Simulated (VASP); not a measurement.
Input of a VASP 6.6.1 run:

File INCAR:

```
PREC = Accurate
ENCUT = 600
EDIFF = 1E-6
ISMEAR = 0
SIGMA = 0.01
LREAL = F
LASPH = T
NELM = 120
ALGO = Normal
ISIF = 2
LWAVE = F
LCHARG = F
GGA = CA
NBANDS = 33
GGA_COMPAT = F
```

KPOINTS

```
Automatic mesh
0
Gamma
  6 6 6
```

Contents of POSCAR:

```
TiO2
1.0
   -1.8921000000      1.8921000000      4.7287562000
    1.8921000000     -1.8921000000      4.7287562000
    1.8921000000      1.8921000000     -4.7287562000
Ti O
2 4
Direct
    0.0000000000      0.0000000000      0.0000000000
    0.7500000000      0.2500000000      0.5000000000
    0.2080106787      0.2080106787      0.0000000000
    0.9580106787      0.4580106787      0.5000000000
    0.5419893213      0.0419893213      0.5000000000
    0.7919893213      0.7919893213      0.0000000000
```

Potentials or basis: VASP PAW LDA potentials, release 64 (Ti_sv, O).

Launch:

```console
$ cat potpaw_LDA.64/Ti_sv/POTCAR potpaw_LDA.64/O/POTCAR > POTCAR
$ mpirun -np 1 vasp_std > vasp.out
```

Task: Estimate the band gap on the k mesh.

Result: 2.05 eV (least direct gap 2.36 eV).

Task: Estimate the pressure.

Result: -4.4 GPa.

Task: Predict the largest force.

Result: 0.037 eV/Å.

Stress tensor (GPa, compression positive):
```
-5.30  0.00  0.00
 0.00 -5.30  0.00
 0.00  0.00 -2.58
```

Caveat: the cell stands under tension. A k mesh can miss the band edges.

Time and hardware: the LDA single point behind this (6 atoms in its input) took 3.4 min of wall time on one MPI rank of Intel Xeon 8481C. The host was shared with other jobs, which can slow a run.
